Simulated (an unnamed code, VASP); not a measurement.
Given: the input of a run of the unnamed code on CaO.

input.yaml

```yaml
crystal:
  lattice:
    - [-1.6564414883, 1.6564414883, 8.4563527482]
    - [1.6564414883, -1.6564414883, 8.4563527482]
    - [1.6564414883, 1.6564414883, -8.4563527482]
  atoms:
    - { symbol: Ca, position: [0.679597, 0.679597, 0.0] }
    - { symbol: Ca, position: [0.320403, 0.320403, 0.0] }
    - { symbol: O, position: [0.818186, 0.818186, 0.0] }
    - { symbol: O, position: [0.181814, 0.181814, 0.0] }
hamiltonian:
  xc: pbe
  pseudopotentials: { kind: paw }
kpoints:
  mp_grid: { grid: [11, 11, 11] }
scf:
  occupations: { method: fermi_dirac, width: 0.05 }
output:
  forces: true
  stress: true
  eigenvalues: true
```

Potentials or basis: unnamed-code PAW.

The run is started by

```console
$ dft run input.yaml --threads 2 --pin off --max-ram 5120MiB --backend cpu --events-out ev --progress --plain --runs-dir out
```

Translate it to VASP 6.6.1. Potentials there: VASP PAW PBE potentials, release 64 (Ca_sv, O).

As run (the cutoff follows the program's own potentials):

Contents of INCAR:

```
PREC = Accurate
ENCUT = 520
EDIFF = 1E-6
ISMEAR = -1
SIGMA = 0.05
LREAL = False
LASPH = True
NELM = 60
ALGO = Normal
ISIF = 2
LWAVE = False
LCHARG = False
GGA = PE
NBANDS = 24
```

The input KPOINTS:

```
Automatic mesh
0
Gamma
  11 11 11
```

The input POSCAR:

```
CaO
1.0
   -1.6564414883      1.6564414883      8.4563527482
    1.6564414883     -1.6564414883      8.4563527482
    1.6564414883      1.6564414883     -8.4563527482
Ca O
2 2
Direct
    0.6795970000      0.6795970000      0.0000000000
    0.3204030000      0.3204030000      0.0000000000
    0.8181860000      0.8181860000      0.0000000000
    0.1818140000      0.1818140000      0.0000000000
```

Potentials or basis: VASP PAW PBE potentials, release 64 (Ca_sv, O).

Command:

```console
$ cat potpaw_PBE.64/Ca_sv/POTCAR potpaw_PBE.64/O/POTCAR > POTCAR
$ mpirun -np 1 vasp_std > vasp.out
```

Both were run:

|  | VASP | unnamed code | unnamed code less VASP |
| --- | --- | --- | --- |
| gap on the k mesh at the Fermi level (eV) | 2.08 | 2.09 | +0.016 |
| least direct gap on the mesh (eV) | 2.08 | 2.09 | +0.016 |
| pressure (GPa) | 1.1 | 0.7 | -0.37 |
| traceless stress, the component that is largest in VASP (GPa) | -0.48 | -0.27 | +0.206 |
| rms of the force components (eV/Å) | 0.051 | 0.033 | -0.0188 |

Atom by atom the forces differ by 0.019 eV/Å (rms over components). With one functional, cell and mesh, what is left measures potentials, basis and numerics.

Noted on the unnamed code's run: odd divisions of the mesh miss points on the zone boundary, where band edges often lie, so the gap on the mesh can be too wide.

How long it took:

- unnamed code: 9.8 s of wall time on 2 threads of an Intel Xeon at 2.5 GHz (Skylake/Cascade Lake), started by `dft run input.yaml --threads 2 --pin off --max-ram 5120MiB --backend cpu --events-out ev --progress --plain --runs-dir out`.

Each run was timed once on a host shared with other jobs, which can slow it. A time includes anything else that the run computed. The unnamed code was a development build. These times show the scale of the cost.
